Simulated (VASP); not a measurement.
# BN (P6_3mc) in VASP: further runs

The runs below take BN through single point, with LDA.

All numbers are computed with VASP 6.6.1; they aren't measurements. Logs are shortened: lines on timing, memory, paths and dates and some standing lists are left out, and cuts for length are marked.

## (1) The cell of the first run

Symmetry: P6_3mc, No. 186, hexagonal system. The conventional cell has a = 2.375 Å, b = 2.375 Å, c = 4.715 Å, α = 90.00°, β = 90.00°, γ = 120.00°. Within 2.0 Å of B (site symmetry 3m) lie 4 N at 1.51 to 1.72 Å. N (site symmetry 3m) has 4 B at 1.51 to 1.72 Å within 2.0 Å.

## (2) Single point, LDA

Contents of INCAR:

```
SYSTEM = BN
PREC = Accurate ; ENCUT = 600
EDIFF = 1E-6 ; ISMEAR = 0
SIGMA = 0.05 ; LREAL = .False.
LASPH = .True. ; NELM = 120
ALGO = Normal ; ISIF = 2
LWAVE = .False. ; LCHARG = .False.
GGA = CA ; NBANDS = 16
GGA_COMPAT = .False.
```

Contents of KPOINTS:

```
Automatic mesh
0
Gamma
  12 12 6
  0 0 0
```

Contents of POSCAR:

```
BN
1.0
    2.3745324019      0.0000000000      0.0000000000
   -1.1872662010      2.0564053822      0.0000000000
    0.0000000000      0.0000000000      4.7148715373
B N
2 2
Direct
    0.6666666667      0.3333333333      0.9907271577
    0.3333333333      0.6666666667      0.4907271577
    0.6666666667      0.3333333333      0.6252912690
    0.3333333333      0.6666666667      0.1252912690
```

Potentials or basis: VASP PAW LDA potentials, release 64 (B, N).

Run with:

```
cat potpaw_LDA.64/B/POTCAR potpaw_LDA.64/N/POTCAR > POTCAR
mpirun -np 1 vasp_std > vasp.out
```

OUTCAR:

```text
SYSTEM = BN
   PREC = Accurate
   ENCUT = 600
   EDIFF = 1E-6
   ISMEAR = 0
   LREAL = .False.
   LASPH = .True.
   NELM = 120
   ISIF = 2
   GGA = CA

 ion  position               nearest neighbor table
   1  0.667  0.333  0.991-   4 1.51   4 1.51   4 1.51   3 1.72
   2  0.333  0.667  0.491-   3 1.51   3 1.51   3 1.51   4 1.72
   3  0.667  0.333  0.625-   2 1.51   2 1.51   2 1.51   1 1.72
   4  0.333  0.667  0.125-   1 1.51   1 1.51   1 1.51   2 1.72

  LATTYP: Found a hexagonal cell.
 ALAT       =     2.3745324019
 C/A-ratio  =     1.9856000000

  Lattice vectors:

 A1 = (   2.3745324019,   0.0000000000,   0.0000000000)
 A2 = (  -1.1872662010,   2.0564053822,   0.0000000000)
 A3 = (   0.0000000000,   0.0000000000,   4.7148715373)

Analysis of symmetry for initial positions (statically):
=====================================================================
 Subroutine PRICEL returns:
 Original cell was already a primitive cell.

 Routine SETGRP: Setting up the symmetry group for a
 hexagonal supercell.

 Subroutine GETGRP returns: Found 12 space group operations
 (whereof  6 operations were pure point group operations)
 out of a pool of 24 trial point group operations.

The static configuration has the point symmetry C_3v.
 The point group associated with its full space group is C_6v.

Analysis of symmetry for dynamics (positions and initial velocities):
=====================================================================
 Subroutine PRICEL returns:
 Original cell was already a primitive cell.

 Routine SETGRP: Setting up the symmetry group for a
 hexagonal supercell.

 Subroutine GETGRP returns: Found 12 space group operations
 (whereof  6 operations were pure point group operations)
 out of a pool of 24 trial point group operations.

The dynamic configuration has the point symmetry C_3v.
 The point group associated with its full space group is C_6v.

 Subroutine INISYM returns: Found 12 space group operations
 (whereof  6 operations are pure point group operations),
 and found     1 'primitive' translations

----------------------------------------------------------------------------------------

                                     Primitive cell

  volume of cell :      23.0227

  direct lattice vectors                    reciprocal lattice vectors
     2.374532402  0.000000000  0.000000000     0.421135546  0.243142721  0.000000000
    -1.187266201  2.056405382  0.000000000     0.000000000  0.486285442  0.000000000
     0.000000000  0.000000000  4.714871537     0.000000000  0.000000000  0.212094856

  length of vectors
     2.374532402  2.374532402  4.714871537     0.486285442  0.486285442  0.212094856

  position of ions in fractional coordinates (direct lattice)
     0.666666667  0.333333333  0.990727158
     0.333333333  0.666666667  0.490727158
     0.666666667  0.333333333  0.625291269
     0.333333333  0.666666667  0.125291269

  ion indices of the primitive-cell ions
   primitive index   ion index
                 1           1
                 2           2
                 3           3
                 4           4

----------------------------------------------------------------------------------------

 KPOINTS: Automatic mesh

Automatic generation of k-mesh.
 Grid dimensions read from file:
 generate k-points for:   12   12    6

 Generating k-lattice:

  Cartesian coordinates                     Fractional coordinates (reciprocal lattice)
     0.035094629  0.020261893  0.000000000     0.083333333  0.000000000  0.000000000
     0.000000000  0.040523787  0.000000000     0.000000000  0.083333333  0.000000000
     0.000000000  0.000000000  0.035349143     0.000000000  0.000000000  0.166666667

  Length of vectors
     0.040523787  0.040523787  0.035349143

  Shift w.r.t. Gamma in fractional coordinates (k-lattice)
     0.000000000  0.000000000  0.000000000

 Subroutine IBZKPT returns following result:
 ===========================================

 Found     76 irreducible k-points:

 Following reciprocal coordinates:
            Coordinates               Weight
  0.000000  0.000000  0.000000      1.000000
  0.083333  0.000000  0.000000      6.000000
  0.166667  0.000000  0.000000      6.000000
  0.250000  0.000000  0.000000      6.000000
  0.333333 -0.000000  0.000000      6.000000
  0.416667  0.000000  0.000000      6.000000
[... 16 lines left out ...]
  0.250000  0.000000  0.166667     12.000000
  0.333333 -0.000000  0.166667     12.000000
 [... further k-points ...]
   k-points           NKPTS =     76   k-points in BZ     NKDIM =     76   number of bands    NBANDS=     16
   number of dos      NEDOS =    301   number of ions     NIONS =      4
   total plane-waves  NPLWV =  16000
   dimension x,y,z NGX =    20 NGY =   20 NGZ =   40
   dimension x,y,z NGXF=    40 NGYF=   40 NGZF=   80
   ions per type =               2   2
   NGX,Y,Z   is equivalent  to a cutoff of  14.00, 14.00, 14.10 a.u.
[... 38 lines left out ...]
   AEXX    =    0.0000 exact exchange contribution
   IVDW    =     0    specifies the selected vdW correction
   LEPSILON=     F    determine dielectric tensor
   LRPA    =     F    only Hartree local field effects (RPA)
 non-spin polarized calculation
 Gauss-broadening in eV      SIGMA  =   0.05
  energy-cutoff  :      600.00
  volume of cell :       23.02
 maximum number of plane-waves:       799
 NGX is ok and might be reduce to    20

 number of electron      16.0000000 magnetization

 Free energy of the ion-electron system (eV)
  ---------------------------------------------------
  ext. energy  EPLUGINS =         0.00000000
  ---------------------------------------------------
  free energy    TOTEN  =       -37.12758201 eV

  energy without entropy =      -37.12758201  energy(sigma->0) =      -37.12758201

 E-fermi :   8.8701     XC(G=0): -13.2268

 val. band max:        8.6499679277   @ k =   0.0000   0.0000   0.0000
 cond. band min:      11.2598198894   @ k =   0.0000   0.0000   0.0000
 fundamental gap:      2.6098519617
 Fermi energy:         8.8701057450

 k-point     1 :       0.0000    0.0000    0.0000
  band No.  band energies     occupation
      1     -12.7349      2.00000
      2      -9.9207      2.00000
      3      -3.7169      2.00000
      4       6.1066      2.00000
      5       7.4893      2.00000
      6       7.4893      2.00000
[... 8 lines left out ...]
     15      21.7811      0.00000
     16      21.8885      0.00000

 k-point     2 :       0.0833    0.0000    0.0000
  band No.  band energies     occupation
      1     -12.5570      2.00000
      2      -9.7628      2.00000
      3      -3.5356      2.00000
      4       6.0840      2.00000
      5       6.7067      2.00000
      6       7.1571      2.00000
[... 8 lines left out ...]
     15      22.2266      0.00000
     16      22.4544      0.00000

 k-point     3 :       0.1667    0.0000    0.0000
  band No.  band energies     occupation
      1     -12.0277      2.00000
      2      -9.2986      2.00000
      3      -2.9980      2.00000
      4       4.7686      2.00000
      5       5.8402      2.00000
      6       6.3800      2.00000
[... 8 lines left out ...]
     15      22.9221      0.00000
     16      23.6664      0.00000

 k-point     4 :       0.2500    0.0000    0.0000
  band No.  band energies     occupation
      1     -11.1635      2.00000
      2      -8.5642      2.00000
      3      -2.1293      2.00000
      4       2.3886      2.00000
      5       3.9921      2.00000
      6       5.5120      2.00000
[... 8 lines left out ...]
     15      23.2861      0.00000
     16      24.3200      0.00000
[... 324 lines left out ...]
 k-point    22 :       0.1667    0.0000    0.1667
  band No.  band energies     occupation
      1     -11.9058      2.00000
      2      -9.6044      2.00000
      3      -2.4409      2.00000
      4       4.7916      2.00000
      5       5.0203      2.00000
      6       6.1829      2.00000
[... 8 lines left out ...]
     15      23.0425      0.00000
     16      23.6325      0.00000

 k-point    23 :       0.2500    0.0000    0.1667
  band No.  band energies     occupation
      1     -11.0451      2.00000
      2      -8.8472      2.00000
      3      -1.6195      2.00000
      4       2.4846      2.00000
      5       3.7748      2.00000
      6       5.2339      2.00000
[... 8 lines left out ...]
     15      23.0185      0.00000
     16      24.3537      0.00000

 k-point    24 :       0.3333   -0.0000    0.1667
  band No.  band energies     occupation
      1      -9.8942      2.00000
      2      -7.9049      2.00000
      3      -0.7410      2.00000
      4       0.3582      2.00000
      5       1.6208      2.00000
      6       4.8725      2.00000
[... 8 lines left out ...]
     15      23.9965      0.00000
     16      24.1714      0.00000

 [... further k-points ...]

------------------------ aborting loop because EDIFF is reached ----------------------------------------

  FORCE on cell =-STRESS in cart. coord.  units (eV):
  Direction    XX          YY          ZZ          XY          YZ          ZX
  --------------------------------------------------------------------------------------
  -------------------------------------------------------------------------------------
  Total       10.1311543     10.1311543    -15.6019412     -0.0000000      0.0000000     -0.0000000
  in kB      705.0384699    705.0384699  -1085.7567125     -0.0000000      0.0000000     -0.0000000
  external PRESSURE =     108.1067424 kB  Pullay stress =       0.0000000 kB

 VOLUME and BASIS-vectors are now :
 -----------------------------------------------------------------------------
  energy-cutoff  :      600.00
  volume of cell :       23.02
      direct lattice vectors                 reciprocal lattice vectors
     2.374532402  0.000000000  0.000000000     0.421135546  0.243142721  0.000000000
    -1.187266201  2.056405382  0.000000000     0.000000000  0.486285442  0.000000000
     0.000000000  0.000000000  4.714871537     0.000000000  0.000000000  0.212094856

 POSITION                                       TOTAL-FORCE (eV/Angst)
 -----------------------------------------------------------------------------------
      1.18727      0.68547      4.67115        -0.000000      0.000000      1.574512
     -0.00000      1.37094      2.31372         0.000000     -0.000000      1.574512
      1.18727      0.68547      2.94817        -0.000000     -0.000000     -1.574512
     -0.00000      1.37094      0.59073         0.000000      0.000000     -1.574512
 -----------------------------------------------------------------------------------
    total drift:                                0.000000      0.000000      0.000660

  FREE ENERGIE OF THE ION-ELECTRON SYSTEM (eV)
  ---------------------------------------------------
  free  energy   TOTEN  =       -37.1275820077 eV

  energy  without entropy=      -37.1275820077  energy(sigma->0) =      -37.12758201
```

Run time: 23 s. Hardware: 1 thread of Intel Xeon 8481C, shared host; peak memory 0.14 GiB.

Results:

```yaml
Free_energy: -37.1276 eV
Pressure: 10.8 GPa
Largest_force: 1.575 eV/Å
Band_gap_on_the_k_mesh: 2.61 eV
```

Forces on the atoms (eV/Å):
```
B    0.000  0.000  1.575
B    0.000  0.000  1.575
N    0.000  0.000 -1.575
N    0.000  0.000 -1.575
```

Stress tensor (GPa, compression positive):
```
  70.50    0.00    0.00
   0.00   70.50    0.00
   0.00    0.00 -108.58
```

Caveat: the cell differs from its parent crystal (atoms shifted along a free coordinate, c/a of the conventional cell at fixed volume 1.9856); the stress differs along the axes, from -109 to 71 GPa; forces of over 1 eV/Å act on the atoms, so gaps and moduli don't describe the material at rest.

## (3) Single point, LDA (5.76 Å³/atom, c/a of the conventional cell at fixed volume 1.8201)

Contents of INCAR:

```
SYSTEM = BN
ALGO = Normal ; EDIFF = 1E-6
ENCUT = 600 ; GGA_COMPAT = .FALSE.
ISIF = 2 ; ISMEAR = 0
LASPH = .TRUE. ; LCHARG = .TRUE.
LELF = .TRUE. ; LREAL = .FALSE.
LVHAR = .TRUE. ; LWAVE = .FALSE.
NBANDS = 16 ; NELM = 120
PREC = Accurate ; SIGMA = 0.05
```

Contents of KPOINTS:

```
k-points
0
G
  12 12 6
  0 0 0
```

Contents of POSCAR:

```
BN
1.0
    2.4444262472      0.0000000000      0.0000000000
   -1.2222131236      2.1169352277      0.0000000000
    0.0000000000      0.0000000000      4.4491002125
B N
2 2
Direct
    0.6666666667      0.3333333333      0.9997087310
    0.3333333333      0.6666666667      0.4997087310
    0.6666666667      0.3333333333      0.6252912690
    0.3333333333      0.6666666667      0.1252912690
```

Potentials or basis: VASP PAW LDA potentials, release 64 (B, N).

Run with:

```
cat potpaw_LDA.64/B/POTCAR potpaw_LDA.64/N/POTCAR > POTCAR
mpirun -np 1 vasp_std > vasp.out
```

Run time: 22 s. Hardware: 1 thread of Intel Xeon 8481C, shared host; peak memory 0.14 GiB.

The run converged. Its results:

| Quantity | Value |
| --- | --- |
| Free energy | -38.3294 eV |
| Pressure | 4.9 GPa |
| Largest force | 0.190 eV/Å |
| Band gap on the k mesh | 4.52 eV (least direct gap 5.48 eV) |

Forces in eV/Å, atoms in the order of the input:
```
B    0.000  0.000  0.190
B    0.000  0.000  0.190
N    0.000  0.000 -0.190
N    0.000  0.000 -0.190
```

Stress tensor (GPa, compression positive):
```
 35.77   0.00   0.00
  0.00  35.77   0.00
  0.00   0.00 -56.83
```

Levels at points of the mesh, in eV from the valence-band top:
```tsv
k point	band 6	band 7	band 8	band 9	band 10	band 11
(0.00, 0.00, 0.00)	-0.92	0.00	0.00	5.48	9.19	9.19
(0.50, 0.00, 0.00)	-4.70	-4.51	-2.56	7.03	7.49	10.60
(0.00, 0.00, 0.50)	-0.84	-0.84	-0.84	10.22	10.22	10.48
(0.50, 0.00, 0.50)	-4.18	-3.76	-3.76	5.89	5.89	9.93
```

Caveat: the cell differs from its parent crystal (c/a of the conventional cell at fixed volume 1.8201); the stress differs along the axes, from -57 to 36 GPa.

## (4) Single point, LDA

Contents of INCAR:

```
PREC = Accurate
ENCUT = 600
EDIFF = 1E-6
ISMEAR = 0
SIGMA = 0.05
LREAL = False
LASPH = True
NELM = 120
ALGO = Normal
ISIF = 2
LWAVE = False
LCHARG = False
GGA = CA
NBANDS = 16
GGA_COMPAT = False
```

Contents of KPOINTS:

```
regular mesh
0
Gamma
  12 12 6
```

Contents of POSCAR:

```
BN
1.0
    2.7181838759      0.0000000000      0.0000000000
   -1.3590919380      2.3540162887      0.0000000000
    0.0000000000      0.0000000000      3.5980599965
B N
2 2
Direct
    0.6666666667      0.3333333333      1.0176718777
    0.3333333333      0.6666666667      0.5176718777
    0.6666666667      0.3333333333      0.6252912690
    0.3333333333      0.6666666667      0.1252912690
```

Run with:

```
cat potpaw_LDA.64/B/POTCAR potpaw_LDA.64/N/POTCAR > POTCAR
mpirun -np 1 vasp_std > vasp.out
```

Wall time 30 s (1 thread of Intel Xeon 8481C, shared host); peak memory 0.15 GiB.

The run converged. Its results:

- Free energy: -36.3497 eV
- Pressure: 20.1 GPa
- Largest force: 0.606 eV/Å
- Band gap on the k mesh: 4.25 eV (least direct gap 5.48 eV)

Forces on the atoms (eV/Å):
```
B    0.000  0.000  0.606
B    0.000  0.000  0.606
N    0.000  0.000 -0.606
N    0.000  0.000 -0.606
```

Stress tensor (GPa, compression positive):
```
-53.41   0.00   0.00
  0.00 -53.41   0.00
  0.00   0.00 167.10
```

Levels at points of the mesh, in eV from the valence-band top:
| k point | band 4 | band 5 | band 6 | band 7 | band 8 | band 9 | band 10 | band 11 | band 12 | band 13 |
| --- | --- | --- | --- | --- | --- | --- | --- | --- | --- | --- |
| (0.00, 0.00, 0.00) | -4.06 | -4.06 | -0.20 | 0.00 | 0.00 | 5.53 | 6.48 | 6.48 | 9.19 | 11.86 |
| (0.50, 0.00, 0.00) | -6.64 | -6.59 | -5.95 | -4.65 | -1.23 | 4.25 | 9.46 | 9.97 | 11.18 | 15.38 |
| (0.00, 0.00, 0.50) | -3.63 | -2.31 | -2.31 | -2.31 | -2.31 | 6.79 | 6.79 | 8.41 | 8.41 | 8.41 |
| (0.50, 0.00, 0.50) | -10.30 | -4.51 | -4.51 | -1.97 | -1.97 | 6.08 | 6.08 | 12.17 | 12.17 | 14.39 |

Caveat: the cell differs from its parent crystal (atoms shifted along a free coordinate, c/a of the conventional cell at fixed volume 1.3237); the stress differs along the axes, from -53 to 167 GPa.

## (5) Single point, LDA

Contents of INCAR:

```
SYSTEM = BN
ALGO     = Normal         ! electronic algorithm
EDIFF    = 1E-6           ! SCF threshold, eV
ENCUT    = 600            ! plane-wave cutoff, eV
GGA_COMPAT= .FALSE.      
ISIF     = 2              ! what is computed and relaxed
ISMEAR   = 0              ! smearing method
LASPH    = .TRUE.         ! aspherical terms in the spheres
LCHARG   = .FALSE.        ! write CHGCAR
LREAL    = .FALSE.        ! projectors in reciprocal space
LWAVE    = .FALSE.        ! write WAVECAR
NBANDS   = 16             ! bands
NELM     = 120            ! most SCF steps
PREC     = Accurate       ! precision mode
SIGMA    = 0.05           ! smearing width, eV
```

Contents of KPOINTS:

```
k-points
0
G
  12 12 6
  0 0 0
```

POSCAR, as its differences from that of step 4:

```diff
@@ -8,4 +8,4 @@
 Direct
-    0.6666666667      0.3333333333      1.0176718777
-    0.3333333333      0.6666666667      0.5176718777
+    0.6666666667      0.3333333333      0.9727640110
+    0.3333333333      0.6666666667      0.4727640110
     0.6666666667      0.3333333333      0.6252912690
```

Run with:

```
cat potpaw_LDA.64/B/POTCAR potpaw_LDA.64/N/POTCAR > POTCAR
mpirun -np 1 vasp_std > vasp.out
```

Wall time 15 s (1 thread of Intel Xeon 8481C, shared host); peak memory 0.15 GiB.

The run converged. Its results:

```yaml
Free_energy: -34.7777 eV
Pressure: 58.3 GPa
Largest_force: 10.299 eV/Å
Band_gap_on_the_k_mesh: 4.27 eV (least direct gap 4.93 eV)
```

Forces on the atoms (eV/Å):
```
B     0.000   0.000  10.299
B     0.000   0.000  10.299
N     0.000   0.000 -10.299
N     0.000   0.000 -10.299
```

Stress tensor (GPa, compression positive):
```
-53.46   0.00   0.00
  0.00 -53.46   0.00
  0.00   0.00 281.82
```

Levels at points of the mesh, in eV from the valence-band top:
```tsv
k point	band 5	band 6	band 7	band 8	band 9	band 10	band 11	band 12
(0.00, 0.00, 0.00)	-4.39	-2.25	-0.04	-0.04	5.67	6.25	6.25	8.54
(0.50, 0.00, 0.00)	-6.73	-6.69	-4.95	-0.65	4.27	7.48	7.79	10.28
(0.00, 0.00, 0.50)	-2.57	-2.57	-2.57	-2.57	6.87	6.87	8.48	8.48
(0.50, 0.00, 0.50)	-4.60	-4.60	-3.14	-3.14	5.71	5.71	12.70	12.70
```

Caveat: the cell differs from its parent crystal (atoms shifted along a free coordinate, c/a of the conventional cell at fixed volume 1.3237); the stress differs along the axes, from -53 to 282 GPa; forces of over 1 eV/Å act on the atoms, so gaps and moduli don't describe the material at rest. A k mesh can miss the band edges.

## (6) Overview

```tsv
cell	gap on the mesh (eV)	pressure (GPa)	largest force (eV/Å)
a = 2.375, b = 2.375, c = 4.715 Å, angles 90.0, 90.0, 120.0°, 4 atoms, atomic positions A	2.61	10.8	1.57
a = 2.444, b = 2.444, c = 4.449 Å, angles 90.0, 90.0, 120.0°, 4 atoms, atomic positions B	4.52	4.9	0.19
a = 2.718, b = 2.718, c = 3.598 Å, angles 90.0, 90.0, 120.0°, 4 atoms, atomic positions C	4.25	20.1	0.61
a = 2.718, b = 2.718, c = 3.598 Å, angles 90.0, 90.0, 120.0°, 4 atoms, atomic positions D	4.27	58.3	10.30
```

Alike in all rows: task single point; level LDA; potentials or basis VASP PAW LDA potentials, release 64 (B, N); no spin polarisation; k mesh 12 × 12 × 6; cutoff (eV) 600; smearing gaussian 0.05 eV.

Caveats: forces of over 1 eV/Å act on the atoms, so gaps and moduli don't describe the material at rest (at least some runs); the stress differs along the axes, from -109 to 71 GPa (at least some runs); the stress differs along the axes, from -57 to 36 GPa (at least some runs); the stress differs along the axes, from -53 to 167 GPa (at least some runs); the stress differs along the axes, from -53 to 282 GPa (at least some runs).

Total energies depend on the potentials used, so only differences within one code and one set of settings carry meaning.
